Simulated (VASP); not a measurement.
# SiRu (Pm-3m) in VASP: a series of runs

The runs below take SiRu through single point, with LDA, PBEsol.

Program: VASP 6.6.1. These are calculated values, not measurements. Logs are shortened: lines on timing, memory, paths and dates and some standing lists are left out, and cuts for length are marked.

## 1. The cell of the first run

Symmetry: Pm-3m, No. 221, cubic system. Conventional cell: a = 2.857 Å, b = 2.857 Å, c = 2.857 Å, α = 90.00°, β = 90.00°, γ = 90.00°. Ru (site symmetry m-3m) has 8 Si at 2.47 Å and 6 Ru at 2.86 Å within 3.3 Å. Within 3.3 Å of Si (site symmetry m-3m) lie 8 Ru at 2.47 Å and 6 Si at 2.86 Å.

## 2. Single point, LDA (11.66 Å³/atom)

File INCAR:

```
SYSTEM = SiRu
PREC = Accurate
ENCUT = 500
EDIFF = 1E-6
ISMEAR = -1
SIGMA = 0.05
LREAL = .FALSE.
LASPH = .TRUE.
NELM = 120
ALGO = Normal
ISIF = 2
LWAVE = .FALSE.
LCHARG = .FALSE.
NBANDS = 16
GGA_COMPAT = .FALSE.
```

File KPOINTS:

```
regular mesh
0
G
  9 9 9
  0 0 0
```

File POSCAR:

```
SiRu
1.0
    2.8565946303      0.0000000000      0.0000000000
    0.0000000000      2.8565946303      0.0000000000
    0.0000000000      0.0000000000      2.8565946303
Ru Si
1 1
Direct
    0.0000000000      0.0000000000      0.0000000000
    0.5000000000      0.5000000000      0.5000000000
```

Potentials or basis: VASP PAW LDA potentials, release 64 (Ru_pv, Si).

The run is started by

```console
$ cat potpaw_LDA.64/Ru_pv/POTCAR potpaw_LDA.64/Si/POTCAR > POTCAR
$ mpirun -np 1 vasp_std > vasp.out
```

OUTCAR:

```text
SYSTEM = SiRu
   PREC = Accurate
   ENCUT = 500
   EDIFF = 1E-6
   ISMEAR = -1
   LREAL = .FALSE.
   LASPH = .TRUE.
   NELM = 120
   ISIF = 2

 ion  position               nearest neighbor table
   1  0.000  0.000  0.000-   2 2.47   2 2.47   2 2.47   2 2.47   2 2.47   2 2.47   2 2.47   2 2.47

   2  0.500  0.500  0.500-   1 2.47   1 2.47   1 2.47   1 2.47   1 2.47   1 2.47   1 2.47   1 2.47

  LATTYP: Found a simple cubic cell.
 ALAT       =     2.8565946303

  Lattice vectors:

 A1 = (   2.8565946303,   0.0000000000,   0.0000000000)
 A2 = (   0.0000000000,   2.8565946303,   0.0000000000)
 A3 = (   0.0000000000,   0.0000000000,   2.8565946303)

Analysis of symmetry for initial positions (statically):
=====================================================================
 Subroutine PRICEL returns:
 Original cell was already a primitive cell.

 Routine SETGRP: Setting up the symmetry group for a
 simple cubic supercell.

 Subroutine GETGRP returns: Found 48 space group operations
 (whereof 48 operations were pure point group operations)
 out of a pool of 48 trial point group operations.

The static configuration has the point symmetry O_h .

Analysis of symmetry for dynamics (positions and initial velocities):
=====================================================================
 Subroutine PRICEL returns:
 Original cell was already a primitive cell.

 Routine SETGRP: Setting up the symmetry group for a
 simple cubic supercell.

 Subroutine GETGRP returns: Found 48 space group operations
 (whereof 48 operations were pure point group operations)
 out of a pool of 48 trial point group operations.

The dynamic configuration has the point symmetry O_h .

 Subroutine INISYM returns: Found 48 space group operations
 (whereof 48 operations are pure point group operations),
 and found     1 'primitive' translations

----------------------------------------------------------------------------------------

                                     Primitive cell

  volume of cell :      23.3102

  direct lattice vectors                    reciprocal lattice vectors
     2.856594630  0.000000000  0.000000000     0.350067171  0.000000000  0.000000000
     0.000000000  2.856594630  0.000000000     0.000000000  0.350067171  0.000000000
     0.000000000  0.000000000  2.856594630     0.000000000  0.000000000  0.350067171

  length of vectors
     2.856594630  2.856594630  2.856594630     0.350067171  0.350067171  0.350067171

  position of ions in fractional coordinates (direct lattice)
     0.000000000  0.000000000  0.000000000
     0.500000000  0.500000000  0.500000000

  ion indices of the primitive-cell ions
   primitive index   ion index
                 1           1
                 2           2

----------------------------------------------------------------------------------------

 KPOINTS: regular mesh

Automatic generation of k-mesh.
 Grid dimensions read from file:
 generate k-points for:    9    9    9

 Generating k-lattice:

  Cartesian coordinates                     Fractional coordinates (reciprocal lattice)
     0.038896352  0.000000000  0.000000000     0.111111111  0.000000000  0.000000000
     0.000000000  0.038896352  0.000000000     0.000000000  0.111111111  0.000000000
     0.000000000  0.000000000  0.038896352     0.000000000  0.000000000  0.111111111

  Length of vectors
     0.038896352  0.038896352  0.038896352

  Shift w.r.t. Gamma in fractional coordinates (k-lattice)
     0.000000000  0.000000000  0.000000000

 Subroutine IBZKPT returns following result:
 ===========================================

 Found     35 irreducible k-points:

 Following reciprocal coordinates:
            Coordinates               Weight
  0.000000  0.000000  0.000000      1.000000
  0.111111  0.000000  0.000000      6.000000
  0.222222  0.000000  0.000000      6.000000
  0.333333  0.000000  0.000000      6.000000
  0.444444  0.000000  0.000000      6.000000
  0.111111  0.111111  0.000000     12.000000
[... 16 lines left out ...]
  0.333333  0.333333  0.111111     24.000000
  0.444444  0.333333  0.111111     48.000000
 [... further k-points ...]
   k-points           NKPTS =     35   k-points in BZ     NKDIM =     35   number of bands    NBANDS=     16
   number of dos      NEDOS =    301   number of ions     NIONS =      2
   total plane-waves  NPLWV =  13824
   dimension x,y,z NGX =    24 NGY =   24 NGZ =   24
   dimension x,y,z NGXF=    48 NGYF=   48 NGZF=   48
   ions per type =               1   1
   NGX,Y,Z   is equivalent  to a cutoff of  13.97, 13.97, 13.97 a.u.
   NGXF,Y,Z  is equivalent  to a cutoff of  27.93, 27.93, 27.93 a.u.
 SYSTEM =  SiRu
   PREC   = accura    normal or accurate (medium, high low for compatibility)
   ISTART =      0    job   : 0-new  1-cont  2-samecut
   ICHARG =      2    charge: 1-file 2-atom 10-const
   ISPIN  =      1    spin polarized calculation?
   LNONCOLLINEAR =      F non collinear calculations
   LSORBIT =      F    spin-orbit coupling
   LASPH  =      T    aspherical Exc in radial PAW
   ENCUT  =  500.0 eV  36.75 Ry    6.06 a.u.   5.21  5.21  5.21*2*pi/ulx,y,z
   NELM   =    120;   NELMIN=  2; NELMDL= -5     # of ELM steps
   EDIFF  = 0.1E-05   stopping-criterion for ELM
   LREAL  =      F    real-space projection
   EDIFFG = 0.1E-04   stopping-criterion for IOM
   NSW    =      0    number of steps for IOM
   IBRION =     -1    ionic relax: 0-MD 1-quasi-New 2-CG
   NFREE  =      0    steps in history (QN), initial steepest desc. (CG)
   ISIF   =      2    stress and relaxation
   ISYM   =      2    0-nonsym 1-usesym 2-fastsym
   POTIM  = 0.5000    time-step for ionic-motion
   TEBEG  =    0.0;   TEEND  =   0.0 temperature during run
   PSTRESS=    0.0 pullay stress
   NELECT =      18.0000    total number of electrons
   NUPDOWN=      -1.0000    fix difference up-down
   EMIN   =  10.00;   EMAX   =-10.00  energy-range for DOS
   EFERMI =   0.00;   METHOD = LEGACY
   ISMEAR =    -1;   SIGMA  =   0.05  broadening in eV -4-tet -1-fermi 0-gaus
   EFERMI_NEDOS =   21; number of points for ismear=-14 and -15
   IALGO  =     38    algorithm
   IMIX   =      4    mixing-type and parameters
     AMIX     =   0.40;   BMIX     =  1.00
     AMIX_MAG =   1.60;   BMIX_MAG =  1.00
  volume/ion in A,a.u.               =      11.66        78.65
  Fermi-wavevector in a.u.,A,eV,Ry     =   1.501932  2.838241 30.692035  2.255801
  Thomas-Fermi vector in A             =   2.613239
   LORBIT       =      0    0 simple, 1 ext, 2 COOP (PROOUT), +10 PAW based schemes
   GGA     = CA    functional components
   LHFCALC =     F    Hartree Fock is set to
   AEXX    =    0.0000 exact exchange contribution
   IVDW    =     0    specifies the selected vdW correction
   LEPSILON=     F    determine dielectric tensor
   LRPA    =     F    only Hartree local field effects (RPA)
 non-spin polarized calculation
  energy-cutoff  :      500.00
  volume of cell :       23.31
 maximum number of plane-waves:       619
 NGX is ok and might be reduce to    24
   NGX = 11   NGY = 11   NGZ = 11

 number of electron      18.0000003 magnetization

 Free energy of the ion-electron system (eV)
  ---------------------------------------------------
  ext. energy  EPLUGINS =         0.00000000
  ---------------------------------------------------
  free energy    TOTEN  =       -18.01604530 eV

  energy without entropy =      -18.01239182  energy(sigma->0) =      -18.01421856

 E-fermi :  14.5449     XC(G=0): -13.7482

 val. band max:       14.4848399831   @ k =   0.4444   0.4444   0.3333
 cond. band min:      14.6963328179   @ k =   0.4444   0.4444   0.4444
 fundamental gap:      0.2114928348
 Fermi energy:        14.5449113397

 k-point     1 :       0.0000    0.0000    0.0000
  band No.  band energies     occupation
      1     -28.3075      2.00000
      2     -28.3075      2.00000
      3     -28.3075      2.00000
      4       0.7695      2.00000
      5       8.8015      2.00000
      6       8.8015      2.00000
[... 8 lines left out ...]
     15      24.9626      0.00000
     16      26.9571      0.00000

 k-point     2 :       0.1111    0.0000    0.0000
  band No.  band energies     occupation
      1     -28.3507      2.00000
      2     -28.3037      2.00000
      3     -28.3037      2.00000
      4       1.0260      2.00000
      5       8.8350      2.00000
      6       8.9076      2.00000
[... 8 lines left out ...]
     15      24.9653      0.00000
     16      27.7962      0.00000

 k-point     3 :       0.2222    0.0000    0.0000
  band No.  band energies     occupation
      1     -28.4590      2.00000
      2     -28.2941      2.00000
      3     -28.2941      2.00000
      4       1.7673      2.00000
      5       8.6417      2.00000
      6       9.1947      2.00000
[... 8 lines left out ...]
     15      25.3680      0.00000
     16      29.6908      0.00000

 k-point     4 :       0.3333    0.0000    0.0000
  band No.  band energies     occupation
      1     -28.5801      2.00000
      2     -28.2830      2.00000
      3     -28.2830      2.00000
      4       2.9166      2.00000
      5       7.6911      2.00000
      6       9.5617      2.00000
[... 8 lines left out ...]
     15      25.5583      0.00000
     16      27.2905      0.00000
[... 324 lines left out ...]
 k-point    22 :       0.4444    0.2222    0.1111
  band No.  band energies     occupation
      1     -28.6315      2.00000
      2     -28.4150      2.00000
      3     -28.3027      2.00000
      4       4.6328      2.00000
      5       7.1820      2.00000
      6       9.5704      2.00000
[... 8 lines left out ...]
     15      25.0797      0.00000
     16      25.6327      0.00000

 k-point    23 :       0.3333    0.3333    0.1111
  band No.  band energies     occupation
      1     -28.5437      2.00000
      2     -28.5358      2.00000
      3     -28.2988      2.00000
      4       4.2972      2.00000
      5       8.1661      2.00000
      6       9.3683      2.00000
[... 8 lines left out ...]
     15      26.1501      0.00000
     16      27.0148      0.00000

 k-point    24 :       0.4444    0.3333    0.1111
  band No.  band energies     occupation
      1     -28.6145      2.00000
      2     -28.5295      2.00000
      3     -28.2913      2.00000
      4       4.7086      2.00000
      5       8.0181      2.00000
      6       9.3089      2.00000
[... 8 lines left out ...]
     15      25.7568      0.00000
     16      26.7724      0.00000

 [... further k-points ...]

------------------------ aborting loop because EDIFF is reached ----------------------------------------

  FORCE on cell =-STRESS in cart. coord.  units (eV):
  Direction    XX          YY          ZZ          XY          YZ          ZX
  --------------------------------------------------------------------------------------
  -------------------------------------------------------------------------------------
  Total        1.9551600      1.9551600      1.9551600      0.0000000      0.0000000      0.0000000
  in kB      134.3838388    134.3838388    134.3838388      0.0000000      0.0000000      0.0000000
  external PRESSURE =     134.3838388 kB  Pullay stress =       0.0000000 kB

 VOLUME and BASIS-vectors are now :
 -----------------------------------------------------------------------------
  energy-cutoff  :      500.00
  volume of cell :       23.31
      direct lattice vectors                 reciprocal lattice vectors
     2.856594630  0.000000000  0.000000000     0.350067171  0.000000000  0.000000000
     0.000000000  2.856594630  0.000000000     0.000000000  0.350067171  0.000000000
     0.000000000  0.000000000  2.856594630     0.000000000  0.000000000  0.350067171

 POSITION                                       TOTAL-FORCE (eV/Angst)
 -----------------------------------------------------------------------------------
      0.00000      0.00000      0.00000         0.000000      0.000000      0.000000
      1.42830      1.42830      1.42830         0.000000      0.000000      0.000000
 -----------------------------------------------------------------------------------
    total drift:                                0.000000      0.000000      0.000000

  FREE ENERGIE OF THE ION-ELECTRON SYSTEM (eV)
  ---------------------------------------------------
  free  energy   TOTEN  =       -18.0160453007 eV

  energy  without entropy=      -18.0123918159  energy(sigma->0) =      -18.01421856
```

It took 13 s on 1 thread of AMD EPYC 7R43 (Zen 3), shared host; peak memory 0.1 GiB.

Results:

```yaml
Free_energy: -18.0160 eV
Pressure: 13.4 GPa
Band_gap_on_the_k_mesh: zero (bands 9 and 10 overlap by 0.25 eV)
```

Levels at points of the mesh, in eV from the Fermi level:
```tsv
k point	band 6	band 7	band 8	band 9	band 10	band 11	band 12	band 13
(0.00, 0.00, 0.00)	-5.74	-1.05	-1.05	-1.05	2.68	2.68	2.68	9.63
```

Caveat: the cell stands under pressure.

## 3. Single point, PBEsol (12.15 Å³/atom)

This run uses another cell than the first one, of 12.15 Å³/atom.

File INCAR:

```
PREC     = Accurate       # precision mode
ENCUT    = 500            # plane-wave cutoff, eV
EDIFF    = 1E-6           # SCF threshold, eV
ISMEAR   = -1             # smearing method
SIGMA    = 0.05           # smearing width, eV
LREAL    = False          # projectors in reciprocal space
LASPH    = True           # aspherical terms in the spheres
NELM     = 120            # most SCF steps
ALGO     = Normal         # electronic algorithm
ISIF     = 2              # what is computed and relaxed
LWAVE    = False          # write WAVECAR
LCHARG   = False          # write CHGCAR
GGA      = PS             # functional
NBANDS   = 16             # bands
GGA_COMPAT= False
```

File KPOINTS:

```
regular mesh
0
Gamma
  9 9 9
```

File POSCAR:

```
SiRu
1.0
    2.8965521778      0.0000000000      0.0000000000
    0.0000000000      2.8965521778      0.0000000000
    0.0000000000      0.0000000000      2.8965521778
Ru Si
1 1
Direct
    0.0000000000      0.0000000000      0.0000000000
    0.5000000000      0.5000000000      0.5000000000
```

Potentials or basis: VASP PAW PBE potentials, release 64 (Ru_pv, Si).

The run is started by

```console
$ cat potpaw_PBE.64/Ru_pv/POTCAR potpaw_PBE.64/Si/POTCAR > POTCAR
$ mpirun -np 1 vasp_std > vasp.out
```

OUTCAR:

```text
PREC = Accurate
   ENCUT = 500
   EDIFF = 1E-6
   ISMEAR = -1
   LREAL = False
   LASPH = True
   NELM = 120
   ISIF = 2
   GGA = PS

 ion  position               nearest neighbor table
   1  0.000  0.000  0.000-   2 2.51   2 2.51   2 2.51   2 2.51   2 2.51   2 2.51   2 2.51   2 2.51

   2  0.500  0.500  0.500-   1 2.51   1 2.51   1 2.51   1 2.51   1 2.51   1 2.51   1 2.51   1 2.51

  LATTYP: Found a simple cubic cell.
 ALAT       =     2.8965521778

  Lattice vectors:
[... 642 lines left out ...]
 [... further k-points ...]

------------------------ aborting loop because EDIFF is reached ----------------------------------------

  FORCE on cell =-STRESS in cart. coord.  units (eV):
  Direction    XX          YY          ZZ          XY          YZ          ZX
  --------------------------------------------------------------------------------------
  -------------------------------------------------------------------------------------
  Total        0.6937051      0.6937051      0.6937051      0.0000000      0.0000000      0.0000000
  in kB       45.7342355     45.7342355     45.7342355      0.0000000      0.0000000      0.0000000
  external PRESSURE =      45.7342355 kB  Pullay stress =       0.0000000 kB

 VOLUME and BASIS-vectors are now :
 -----------------------------------------------------------------------------
  energy-cutoff  :      500.00
  volume of cell :       24.30
      direct lattice vectors                 reciprocal lattice vectors
     2.896552178  0.000000000  0.000000000     0.345238041  0.000000000  0.000000000
     0.000000000  2.896552178  0.000000000     0.000000000  0.345238041  0.000000000
     0.000000000  0.000000000  2.896552178     0.000000000  0.000000000  0.345238041

 POSITION                                       TOTAL-FORCE (eV/Angst)
 -----------------------------------------------------------------------------------
      0.00000      0.00000      0.00000         0.000000      0.000000      0.000000
      1.44828      1.44828      1.44828         0.000000      0.000000      0.000000
 -----------------------------------------------------------------------------------
    total drift:                               -0.000000      0.000000      0.000000

  FREE ENERGIE OF THE ION-ELECTRON SYSTEM (eV)
  ---------------------------------------------------
  free  energy   TOTEN  =       -17.3365471743 eV

  energy  without entropy=      -17.3332356385  energy(sigma->0) =      -17.33489141
```

OSZICAR:

```text
N       E                     dE             d eps       ncg     rms          rms(c)
DAV:   1     0.119883715863E+03    0.11988E+03   -0.97452E+03  1120   0.109E+03
DAV:   2    -0.161821434778E+02   -0.13607E+03   -0.13143E+03  1328   0.307E+02
DAV:   3    -0.181521673560E+02   -0.19700E+01   -0.19653E+01  1400   0.386E+01
DAV:   4    -0.181606924726E+02   -0.85251E-02   -0.85237E-02  1448   0.278E+00
DAV:   5    -0.181607830993E+02   -0.90627E-04   -0.90627E-04  1384   0.247E-01    0.188E+01
DAV:   6    -0.174703590726E+02    0.69042E+00   -0.31236E+00  1256   0.187E+01    0.439E+00
DAV:   7    -0.173634385104E+02    0.10692E+00   -0.36726E-01  1176   0.631E+00    0.421E+00
DAV:   8    -0.173369069519E+02    0.26532E-01   -0.58336E-02  1336   0.222E+00    0.319E-01
DAV:   9    -0.173365864082E+02    0.32054E-03   -0.11831E-03  1288   0.347E-01    0.226E-01
DAV:  10    -0.173365543554E+02    0.32053E-04   -0.23139E-04  1232   0.171E-01    0.194E-02
DAV:  11    -0.173365476811E+02    0.66743E-05   -0.19615E-05  1304   0.506E-02    0.107E-02
DAV:  12    -0.173365471743E+02    0.50682E-06   -0.30183E-07   832   0.532E-03
   1 F= -.17336547E+02 E0= -.17334891E+02  d E =-.331154E-02
```

It took 14 s on 1 thread of AMD EPYC 7R43 (Zen 3), shared host; peak memory 0.1 GiB.

Results:

```
Free energy            : -17.3365 eV
Pressure               : 4.6 GPa
Band gap on the k mesh : zero (bands 9 and 10 overlap by 0.30 eV)
```

Levels at points of the mesh, in eV from the Fermi level:
```tsv
k point	band 7	band 8	band 9	band 10	band 11	band 12
(0.00, 0.00, 0.00)	-0.98	-0.98	-0.98	2.64	2.64	2.64
```

Caveat: the cell stands under pressure; the PAW data sets were made with another functional, which shifts forces and pressure a little.

## 4. Single point, LDA (12.65 Å³/atom)

This run uses another cell than the first one, of 12.65 Å³/atom.

File INCAR:

```
ALGO = Normal ; EDIFF = 1E-6
ENCUT = 500 ; GGA = CA
GGA_COMPAT = F ; ISIF = 2
ISMEAR = -1 ; LASPH = T
LCHARG = F ; LREAL = F
LWAVE = F ; NBANDS = 16
NELM = 120 ; PREC = Accurate
SIGMA = 0.05
```

File KPOINTS:

```
k-points
0
Gamma
  9 9 9
```

File POSCAR:

```
SiRu
1.0
    2.9354367128      0.0000000000      0.0000000000
    0.0000000000      2.9354367128      0.0000000000
    0.0000000000      0.0000000000      2.9354367128
Ru Si
1 1
Direct
    0.0000000000      0.0000000000      0.0000000000
    0.5000000000      0.5000000000      0.5000000000
```

Potentials or basis: VASP PAW LDA potentials, release 64 (Ru_pv, Si).

The run is started by

```console
$ cat potpaw_LDA.64/Ru_pv/POTCAR potpaw_LDA.64/Si/POTCAR > POTCAR
$ mpirun -np 1 vasp_std > vasp.out
```

Run time: 13 s. Hardware: 1 thread of AMD EPYC 7R43 (Zen 3), shared host; peak memory 0.1 GiB.

Results (log left out):

- Free energy: -18.0243 eV
- Pressure: -10.5 GPa
- Band gap on the k mesh: zero (bands 9 and 10 overlap by 0.28 eV)

Levels at points of the mesh, in eV from the Fermi level:
| k point | band 6 | band 7 | band 8 | band 9 | band 10 | band 11 | band 12 | band 13 |
| --- | --- | --- | --- | --- | --- | --- | --- | --- |
| (0.00, 0.00, 0.00) | -5.08 | -0.93 | -0.93 | -0.93 | 2.52 | 2.52 | 2.52 | 9.36 |

Caveat: the cell stands under tension.

[end of part 1 of 2]

The gap in the log of VASP goes by the Fermi energy; the results here count the filled bands.